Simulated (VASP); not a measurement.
A run of VASP 6.6.1:

INCAR

```
PREC = Accurate ; ENCUT = 520
EDIFF = 1E-7 ; ISMEAR = 0
SIGMA = 0.1 ; LREAL = False
LASPH = True ; NELM = 150
ALGO = Normal ; ISIF = 2
LWAVE = False ; LCHARG = True
ISPIN = 2 ; MAGMOM = 2.1 -2.1 0 0 0 0
LORBIT = 11 ; LMAXMIX = 4
GGA = PS ; IVDW = 12
LELF = True ; LVHAR = True
NBANDS = 37
```

File KPOINTS:

```
Automatic mesh
0
Gamma
  5 5 8
```

POSCAR

```
CrO2
1.0
    4.4713400000      0.0000000000      0.0000000000
    0.0000000000      4.4713400000      0.0000000000
    0.0000000000      0.0000000000      2.9951800000
Cr O
2 4
Direct
    0.0000000000      0.5000000000      0.2384500000
    0.5000000000      0.0000000000      0.7615500000
    0.7017100000      0.2017100000      0.2536200000
    0.2982900000      0.7982900000      0.2536200000
    0.2017100000      0.2982900000      0.7463800000
    0.7982900000      0.7017100000      0.7463800000
```

Potentials or basis: VASP PAW PBE potentials, release 64 (Cr_pv, O).

Launch:

```bash
$ cat potpaw_PBE.64/Cr_pv/POTCAR potpaw_PBE.64/O/POTCAR > POTCAR
$ mpirun -np 1 vasp_std > vasp.out
```

Hardware: 1 thread of Intel(R) Xeon(R) 6975P-C (Granite Rapids) (shared host).

How long does it take, and how much memory?

Wall time 70 s on 1 thread of Intel(R) Xeon(R) 6975P-C (Granite Rapids) (shared host), peak memory 0.25 GiB. Counts: scf iterations 20, k points 30.
